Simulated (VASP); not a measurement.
TePt: single point with PBEsol

TePt:

```xyz
4
Lattice="1.9816 1.1441 6.6610 -1.9816 1.1441 6.6610 0.0000 -2.2881 6.6610" Properties=species:S:1:pos:R:3 pbc="T T T"
Pt   -0.0211    0.0222    2.5663
Pt   -0.0538    0.0106   17.4149
Te    0.0135   -0.0003    8.0384
Te   -0.0035   -0.0112   11.9243
```

This cell differs from its parent crystal: atoms moved at random.

```yaml
Program: VASP 6.6.1
Task: single point
Functional: PBEsol
Potentials_or_basis: VASP PAW PBE potentials, release 64 (Pt, Te)
Cutoff: 520 eV
k_mesh: 8 × 8 × 8
Occupations: fermi-dirac, width 0.05 eV
Spin: no spin polarisation
```

| Property | Result |
| --- | --- |
| Pressure | 0.5 GPa |
| Largest force | 0.936 eV/Å |
| Band gap on the k mesh | zero (bands 16 and 17 overlap by 2.73 eV) |

Forces in eV/Å, atoms in the order of the input:
```
Pt   0.121 -0.228  0.577
Pt   0.587 -0.150 -0.714
Te  -0.271  0.168 -0.317
Te  -0.437  0.210  0.455
```

Stress tensor (GPa, compression positive):
```
 0.82 -0.07  0.05
-0.07  0.54  0.22
 0.05  0.22  0.04
```

Levels at points of the mesh, in eV from the Fermi level:
| k point | band 13 | band 14 | band 15 | band 16 | band 17 | band 18 | band 19 | band 20 |
| --- | --- | --- | --- | --- | --- | --- | --- | --- |
| (0.00, 0.00, 0.00) | -1.83 | 0.77 | 0.79 | 0.92 | 1.36 | 2.91 | 2.92 | 4.51 |
| (0.50, 0.00, 0.00) | -2.56 | -2.07 | -1.99 | -1.08 | 0.30 | 1.36 | 2.03 | 3.74 |
| (0.00, 0.50, 0.00) | -2.64 | -2.02 | -2.00 | -1.11 | 0.28 | 1.38 | 1.98 | 3.80 |
| (0.00, 0.00, 0.50) | -2.60 | -2.03 | -2.00 | -1.09 | 0.29 | 1.38 | 1.99 | 3.78 |
| (0.50, 0.50, 0.00) | -2.59 | -2.01 | -1.73 | -1.28 | -1.15 | 2.49 | 3.71 | 4.70 |
| (0.50, 0.00, 0.50) | -2.59 | -1.99 | -1.75 | -1.30 | -1.15 | 2.49 | 3.69 | 4.72 |
| (0.00, 0.50, 0.50) | -2.56 | -2.04 | -1.73 | -1.27 | -1.15 | 2.48 | 3.81 | 4.71 |
| (0.50, 0.50, 0.50) | -1.79 | -1.52 | 1.28 | 1.33 | 2.02 | 2.05 | 3.54 | 4.48 |

Run time: 26 min on 1 thread of Intel(R) Xeon(R) Platinum 8488C (Sapphire Rapids), on a shared host, peak memory 0.75 GiB.

Caveat: the cell differs from its parent crystal (atoms moved at random); the PAW data sets were made with another functional, which shifts forces and pressure a little; spin-orbit coupling is left out, which moves the levels of the heavy elements.
